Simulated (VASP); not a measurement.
# Ga24H2N24O in VASP: single point with PBE+D3(BJ)

Aim: the single point of Ga24H2N24O with PBE+D3(BJ).

Program: VASP 6.6.1. These are calculated values, not measurements. Logs are shortened: lines on timing, memory, paths and dates and some standing lists are left out, and cuts for length are marked.

### 1 The cell of the first run

The cell holds a slab with vacuum, 51 atoms: a = 9.567 Å, b = 10.370 Å, c = 19.182 Å, α = 90.00°, β = 90.00°, γ = 90.00°.

### 2 Single point, PBE+D3(BJ)

INCAR reads:

```
SYSTEM = Ga24H2N24O
  PREC = Accurate
  ENCUT = 520
  EDIFF = 1E-6
  ISMEAR = 0
  SIGMA = 0.03
  LREAL = Auto
  LASPH = .TRUE.
  NELM = 120
  ALGO = Normal
  ISIF = 2
  LWAVE = .FALSE.
  LCHARG = .FALSE.
  GGA = PE
  IVDW = 12
  NBANDS = 251
  GGA_COMPAT = .FALSE.
  NELMDL = -8
```

KPOINTS reads:

```
Automatic mesh
0
G
  1 1 1
  0 0 0
```

POSCAR reads:

```
Ga24H2N24O
1.0
    9.5670000000      0.0000000000      0.0000000000
    0.0000000000     10.3700000000      0.0000000000
    0.0000000000      0.0000000000     19.1823400000
Ga N O H
24 24 1 2
Direct
    0.1666669802      0.0000000000      0.1303279996
    0.0000000000      0.2500000000      0.1783190163
   -0.0000941779      0.0040259402      0.2817351793
    0.1670248772      0.2684752170      0.3114103910
    0.1666669802      0.5000000000      0.1303279996
    0.0000000000      0.7500000000      0.1783190163
    0.0001265810      0.5046850530      0.2819931771
    0.1674472666      0.7692724204      0.3099960172
    0.5000000000      0.0000000000      0.1303279996
    0.3333330198      0.2500000000      0.1783190163
    0.3361793666      0.0030608486      0.2824271179
    0.5000825755      0.2715702025      0.3140225332
    0.5000000000      0.5000000000      0.1303279996
    0.3333330198      0.7500000000      0.1783190163
    0.3307489286      0.5066729026      0.2787248063
    0.5006034285      0.7615270974      0.3218069850
    0.8333330198      0.0000000000      0.1303279996
    0.6666669802      0.2500000000      0.1783190163
    0.6638116442      0.0029639344      0.2825457687
    0.8330561304      0.2681972999      0.3113265118
    0.8333330198      0.5000000000      0.1303279996
    0.6666669802      0.7500000000      0.1783190163
    0.6694914811      0.5066182257      0.2788657692
    0.8318825128      0.7688511090      0.3106564684
    0.1666669802      0.1885000000      0.1303279996
    0.0000000000      0.4385000000      0.1783190163
    0.0001453956      0.1900205400      0.2809816216
    0.1676224522      0.4434945034      0.3225571541
    0.1666669802      0.6885000000      0.1303279996
    0.0000000000      0.9385000000      0.1783190163
   -0.0002783527      0.6902438766      0.2809371015
    0.1671586704      0.9440138862      0.3223096869
    0.5000000000      0.1885000000      0.1303279996
    0.3333330198      0.4385000000      0.1783190163
    0.3355016202      0.1911686596      0.2818997578
    0.4998710149      0.4497783028      0.3253647887
    0.5000000000      0.6885000000      0.1303279996
    0.3333330198      0.9385000000      0.1783190163
    0.3338476011      0.6915582449      0.2790356651
    0.4998616076      0.9405896818      0.3245085323
    0.8333330198      0.1885000000      0.1303279996
    0.6666669802      0.4385000000      0.1783190163
    0.6644829100      0.1910274831      0.2818738486
    0.8327366991      0.4430735776      0.3221060100
    0.8333330198      0.6885000000      0.1303279996
    0.6666669802      0.9385000000      0.1783190163
    0.6661102749      0.6914009643      0.2786880016
    0.8328469740      0.9438577628      0.3222522904
    0.5108015052      0.6453752170      0.4073443073
    0.5017435978      0.5490904532      0.3809316799
    0.4356153444      0.6556470588      0.4409361944
```

Potentials or basis: VASP PAW PBE potentials, release 64 (Ga_d, N, O, H).

Run with:

```bash
$ cat potpaw_PBE.64/Ga_d/POTCAR potpaw_PBE.64/N/POTCAR potpaw_PBE.64/O/POTCAR potpaw_PBE.64/H/POTCAR > POTCAR
$ mpirun -np 1 vasp_gam > vasp.out
```

OUTCAR:

```text
SYSTEM = Ga24H2N24O
   PREC = Accurate
   ENCUT = 520
   EDIFF = 1E-6
   ISMEAR = 0
   LREAL = Auto
   LASPH = .TRUE.
   NELM = 120
   ISIF = 2
   GGA = PE
   IVDW = 12
   NELMDL = -8
 IVDW          = 12

 ion  position               nearest neighbor table
   1  0.167  0.000  0.130-  38 1.95  30 1.95  25 1.95
   2  0.000  0.250  0.178-  25 1.95  41 1.95  26 1.95  27 2.07
   3  1.000  0.004  0.282-  48 1.88  32 1.89  27 1.93  30 2.10
   4  0.167  0.268  0.311-  28 1.83  27 1.88  35 1.89
   5  0.167  0.500  0.130-  34 1.95  26 1.95  29 1.95
   6  0.000  0.750  0.178-  29 1.95  45 1.95  30 1.95  31 2.06
   7  0.000  0.505  0.282-  44 1.89  28 1.89  31 1.92  26 2.10
   8  0.167  0.769  0.310-  32 1.83  39 1.88  31 1.89
   9  0.500  0.000  0.130-  38 1.95  46 1.95  33 1.95
  10  0.333  0.250  0.178-  25 1.95  33 1.95  34 1.95  35 2.08
  11  0.336  0.003  0.282-  40 1.88  32 1.89  35 1.95  38 2.11
  12  0.500  0.272  0.314-  36 1.86  43 1.88  35 1.89
  13  0.500  0.500  0.130-  34 1.95  42 1.95  37 1.95
  14  0.333  0.750  0.178-  29 1.95  37 1.95  38 1.95  39 2.02
  15  0.331  0.507  0.279-  28 1.89  39 1.92  36 1.94  34 2.05
  16  0.501  0.762  0.322-  40 1.86  47 1.93  39 1.94  49 2.04
  17  0.833  0.000  0.130-  46 1.95  30 1.95  41 1.95
[... 17 lines left out ...]
  35  0.336  0.191  0.282-  12 1.89   4 1.89  11 1.95  10 2.08
  36  0.500  0.450  0.325-  12 1.86  15 1.94  23 1.94
  37  0.500  0.688  0.130-  14 1.95  22 1.95  13 1.95
  38  0.333  0.938  0.178-   1 1.95   9 1.95  14 1.95  11 2.11
  39  0.334  0.692  0.279-   8 1.88  15 1.92  16 1.94  14 2.02
  40  0.500  0.941  0.325-  16 1.86  11 1.88  19 1.88
  41  0.833  0.188  0.130-  18 1.95   2 1.95  17 1.95
  42  0.667  0.438  0.178-  21 1.95  13 1.95  18 1.95  23 2.05
  43  0.664  0.191  0.282-  12 1.88  20 1.89  19 1.95  18 2.08
  44  0.833  0.443  0.322-  20 1.83  23 1.89   7 1.89
  45  0.833  0.688  0.130-  22 1.95   6 1.95  21 1.95
  46  0.667  0.938  0.178-  17 1.95   9 1.95  22 1.95  19 2.11
  47  0.666  0.691  0.279-  24 1.88  23 1.92  16 1.93  22 2.02
  48  0.833  0.944  0.322-  24 1.83   3 1.88  19 1.89
  49  0.511  0.645  0.407-  51 0.97  50 1.12  16 2.04
  50  0.502  0.549  0.381-  49 1.12
  51  0.436  0.656  0.441-  49 0.97

  LATTYP: Found a simple orthorhombic cell.
 ALAT       =     9.5670000000
 B/A-ratio  =     1.0839343577
 C/A-ratio  =     2.0050527856

  Lattice vectors:

 A1 = (   9.5670000000,   0.0000000000,   0.0000000000)
 A2 = (   0.0000000000,  10.3700000000,   0.0000000000)
 A3 = (   0.0000000000,   0.0000000000,  19.1823400000)

Analysis of symmetry for initial positions (statically):
=====================================================================
 Subroutine PRICEL returns:
 Original cell was already a primitive cell.

 Routine SETGRP: Setting up the symmetry group for a
 simple orthorhombic supercell.

 Subroutine GETGRP returns: Found  1 space group operations
 (whereof  1 operations were pure point group operations)
 out of a pool of  8 trial point group operations.

The static configuration has the point symmetry C_1 .

Analysis of symmetry for dynamics (positions and initial velocities):
=====================================================================
 Subroutine PRICEL returns:
 Original cell was already a primitive cell.

 Routine SETGRP: Setting up the symmetry group for a
 simple orthorhombic supercell.

 Subroutine GETGRP returns: Found  1 space group operations
 (whereof  1 operations were pure point group operations)
 out of a pool of  8 trial point group operations.

The dynamic configuration has the point symmetry C_1 .

 Subroutine INISYM returns: Found  1 space group operations
 (whereof  1 operations are pure point group operations),
 and found     1 'primitive' translations

----------------------------------------------------------------------------------------

                                     Primitive cell

  volume of cell :    1903.0759

  direct lattice vectors                    reciprocal lattice vectors
     9.567000000  0.000000000  0.000000000     0.104525975  0.000000000  0.000000000
     0.000000000 10.370000000  0.000000000     0.000000000  0.096432015  0.000000000
     0.000000000  0.000000000 19.182340000     0.000000000  0.000000000  0.052131283

  length of vectors
     9.567000000 10.370000000 19.182340000     0.104525975  0.096432015  0.052131283

  position of ions in fractional coordinates (direct lattice)
     0.166666980  0.000000000  0.130328000
     0.000000000  0.250000000  0.178319016
     0.999905822  0.004025940  0.281735179
     0.167024877  0.268475217  0.311410391
     0.166666980  0.500000000  0.130328000
     0.000000000  0.750000000  0.178319016
[... 43 lines left out ...]
     0.501743598  0.549090453  0.380931680
     0.435615344  0.655647059  0.440936194

  ion indices of the primitive-cell ions
   primitive index   ion index
                 1           1
                 2           2
                 3           3
                 4           4
                 5           5
                 6           6
[... 43 lines left out ...]
                50          50
                51          51

----------------------------------------------------------------------------------------

 KPOINTS: Automatic mesh

Automatic generation of k-mesh.
 Grid dimensions read from file:
 generate k-points for:    1    1    1

 Generating k-lattice:

  Cartesian coordinates                     Fractional coordinates (reciprocal lattice)
     0.104525975  0.000000000  0.000000000     1.000000000  0.000000000  0.000000000
     0.000000000  0.096432015  0.000000000     0.000000000  1.000000000  0.000000000
     0.000000000  0.000000000  0.052131283     0.000000000  0.000000000  1.000000000

  Length of vectors
     0.104525975  0.096432015  0.052131283

  Shift w.r.t. Gamma in fractional coordinates (k-lattice)
     0.000000000  0.000000000  0.000000000

 Subroutine IBZKPT returns following result:
 ===========================================

 Found      1 irreducible k-points:

 Following reciprocal coordinates:
            Coordinates               Weight
  0.000000  0.000000  0.000000      1.000000
   k-points           NKPTS =      1   k-points in BZ     NKDIM =      1   number of bands    NBANDS=    251
   number of dos      NEDOS =    301   number of ions     NIONS =     51
   total plane-waves  NPLWV = 829440
   dimension x,y,z NGX =    72 NGY =   80 NGZ =  144
   dimension x,y,z NGXF=   144 NGYF=  160 NGZF=  288
   ions per type =              24  24   1   2
   NGX,Y,Z   is equivalent  to a cutoff of  12.51, 12.83, 12.48 a.u.
   NGXF,Y,Z  is equivalent  to a cutoff of  25.02, 25.65, 24.96 a.u.
 SYSTEM =  Ga24H2N24O
   PREC   = accura    normal or accurate (medium, high low for compatibility)
   ISTART =      0    job   : 0-new  1-cont  2-samecut
   ICHARG =      2    charge: 1-file 2-atom 10-const
   ISPIN  =      1    spin polarized calculation?
   LNONCOLLINEAR =      F non collinear calculations
   LSORBIT =      F    spin-orbit coupling
   LASPH  =      T    aspherical Exc in radial PAW
   ENCUT  =  520.0 eV  38.22 Ry    6.18 a.u.  17.79 19.28 35.67*2*pi/ulx,y,z
   NELM   =    120;   NELMIN=  2; NELMDL= -8     # of ELM steps
   EDIFF  = 0.1E-05   stopping-criterion for ELM
   LREAL  =      T    real-space projection
   EDIFFG = 0.1E-04   stopping-criterion for IOM
   NSW    =      0    number of steps for IOM
   IBRION =     -1    ionic relax: 0-MD 1-quasi-New 2-CG
   NFREE  =      0    steps in history (QN), initial steepest desc. (CG)
   ISIF   =      2    stress and relaxation
   ISYM   =      2    0-nonsym 1-usesym 2-fastsym
   POTIM  = 0.5000    time-step for ionic-motion
   TEBEG  =    0.0;   TEEND  =   0.0 temperature during run
   PSTRESS=    0.0 pullay stress
   NELECT =     440.0000    total number of electrons
   NUPDOWN=      -1.0000    fix difference up-down
   EMIN   =  10.00;   EMAX   =-10.00  energy-range for DOS
   EFERMI =   0.00;   METHOD = LEGACY
   ISMEAR =     0;   SIGMA  =   0.03  broadening in eV -4-tet -1-fermi 0-gaus
   EFERMI_NEDOS =   21; number of points for ismear=-14 and -15
   IALGO  =     38    algorithm
   IMIX   =      4    mixing-type and parameters
     AMIX     =   0.40;   BMIX     =  1.00
     AMIX_MAG =   1.60;   BMIX_MAG =  1.00
  volume/ion in A,a.u.               =      37.32       251.82
  Fermi-wavevector in a.u.,A,eV,Ry     =   1.004786  1.898771 13.736380  1.009595
  Thomas-Fermi vector in A             =   2.137424
   LORBIT       =      0    0 simple, 1 ext, 2 COOP (PROOUT), +10 PAW based schemes
   GGA     = PE    functional components
   LHFCALC =     F    Hartree Fock is set to
   AEXX    =    0.0000 exact exchange contribution
   IVDW    =    12    specifies the selected vdW correction
   LEPSILON=     F    determine dielectric tensor
   LRPA    =     F    only Hartree local field effects (RPA)
 non-spin polarized calculation
 Gauss-broadening in eV      SIGMA  =   0.03
  energy-cutoff  :      520.00
  volume of cell :     1903.08
 maximum number of plane-waves:     25614
 NGX is ok and might be reduce to    70
   NGX = 35   NGY = 39   NGZ = 71

 number of electron     439.9999929 magnetization

 Free energy of the ion-electron system (eV)
  ---------------------------------------------------
  ext. energy  EPLUGINS =         0.00000000
  ---------------------------------------------------
  free energy    TOTEN  =      -284.23173413 eV

  energy without entropy =     -284.23173413  energy(sigma->0) =     -284.23173413

 E-fermi :  -1.6197     XC(G=0):  -4.2450

 val. band max:       -1.7795604242   @ k =   0.0000   0.0000   0.0000
 cond. band min:      -1.0418841086   @ k =   0.0000   0.0000   0.0000
 fundamental gap:      0.7376763156
 Fermi energy:        -1.6196689935

 k-point     1 :       0.0000    0.0000    0.0000
  band No.  band energies     occupation
      1     -22.6880      2.00000
      2     -18.0323      2.00000
      3     -17.7555      2.00000
      4     -17.6830      2.00000
      5     -17.6660      2.00000
      6     -17.5069      2.00000
[... 224 lines left out ...]
    231       1.2866      0.00000
    232       2.1646      0.00000
 [bands above 232 left out]

------------------------ aborting loop because EDIFF is reached ----------------------------------------

 Edisp (eV)   -7.83358

 E8    (eV) :    -3.2924

  FORCE on cell =-STRESS in cart. coord.  units (eV):
  Direction    XX          YY          ZZ          XY          YZ          ZX
  --------------------------------------------------------------------------------------
  -------------------------------------------------------------------------------------
  Total      16.30292    -5.17074   -13.19158    -0.13730    -6.98291    -0.02421
  in kB      13.72524    -4.35318   -11.10584    -0.11559    -5.87883    -0.02038
  external pressure =       -0.58 kB  Pullay stress =        0.00 kB

 VOLUME and BASIS-vectors are now :
 -----------------------------------------------------------------------------
  energy-cutoff  :      520.00
  volume of cell :     1903.08
      direct lattice vectors                 reciprocal lattice vectors
     9.567000000  0.000000000  0.000000000     0.104525975  0.000000000  0.000000000
     0.000000000 10.370000000  0.000000000     0.000000000  0.096432015  0.000000000
     0.000000000  0.000000000 19.182340000     0.000000000  0.000000000  0.052131283

 POSITION                                       TOTAL-FORCE (eV/Angst)
 -----------------------------------------------------------------------------------
      1.59450      0.00000      2.50000         0.052980      1.553420      1.825492
      0.00000      2.59250      3.42058         0.000204     -0.850269     -1.568352
      9.56610      0.04175      5.40434         0.000516     -0.002944      0.023016
      1.59793      2.78409      5.97358        -0.002072      0.016597      0.005352
      1.59450      5.18500      2.50000        -0.134369      1.748700      1.734665
      0.00000      7.77750      3.42058        -0.023361     -0.902419     -1.642327
[... 43 lines left out ...]
      4.80018      5.69407      7.30716         0.028742     -0.098789     -0.090447
      4.16753      6.79906      8.45819        -0.058851     -0.043321      0.052256
 -----------------------------------------------------------------------------------
    total drift:                                0.004886      0.001802      0.003276

  FREE ENERGIE OF THE ION-ELECTRON SYSTEM (eV)
  ---------------------------------------------------
  free  energy   TOTEN  =      -292.0653102429 eV

  energy  without entropy=     -292.0653102429  energy(sigma->0) =     -292.06531024
```

It took 23 min on 1 thread of Intel Xeon Platinum 8375C at 2.90GHz (Ice Lake), shared host; peak memory 1.6 GiB.

Results:

```
Free energy                : -292.0653 eV
Largest force              : 2.480 eV/Å
Band gap on the k mesh     : 0.74 eV
Dispersion energy per atom : -0.154 eV
```

Forces on the atoms (eV/Å):
```
Ga   0.053  1.553  1.825
Ga   0.000 -0.850 -1.568
Ga   0.001 -0.003  0.023
Ga  -0.002  0.017  0.005
Ga  -0.134  1.749  1.735
Ga  -0.023 -0.902 -1.642
Ga  -0.001  0.000  0.023
Ga   0.004  0.018  0.001
Ga   0.006  1.525  1.806
Ga   0.045 -0.982 -1.554
Ga   0.010 -0.007  0.028
Ga   0.001  0.006  0.005
Ga   0.009  1.840  1.664
Ga   0.183 -0.774 -1.393
Ga  -0.016  0.004  0.010
Ga   0.005  0.027  0.000
Ga  -0.060  1.548  1.828
Ga  -0.044 -0.978 -1.551
Ga  -0.010 -0.005  0.028
Ga   0.001  0.018  0.005
Ga   0.126  1.757  1.739
Ga  -0.168 -0.780 -1.383
Ga   0.012  0.002  0.017
Ga   0.001  0.021  0.004
N    0.014 -0.435  0.611
N    0.013 -0.265 -0.794
N    0.000 -0.003  0.015
N    0.001 -0.019 -0.012
N   -0.042 -0.591  0.496
N    0.004 -0.205 -0.847
N    0.001 -0.004  0.017
N   -0.003 -0.017 -0.014
N   -0.004 -0.402  0.598
N    0.080 -0.313 -0.730
N    0.002  0.002  0.017
N    0.002  0.003  0.021
N   -0.013 -0.671  0.437
N    0.019 -0.153 -0.866
N   -0.009 -0.007  0.011
N   -0.001 -0.004 -0.011
N   -0.010 -0.435  0.612
N   -0.089 -0.318 -0.736
N   -0.002  0.002  0.017
N   -0.001 -0.021 -0.015
N    0.051 -0.596  0.484
N   -0.024 -0.151 -0.871
N    0.004 -0.008  0.009
N    0.002 -0.016 -0.014
O    0.035 -0.030 -0.054
H    0.029 -0.099 -0.090
H   -0.059 -0.043  0.052
```

Caveat: the k points lie up to 0.66 Å⁻¹ apart; there is no dipole correction, which matters where the two faces differ; semilocal functionals underestimate gaps, and a narrow one can read as zero.
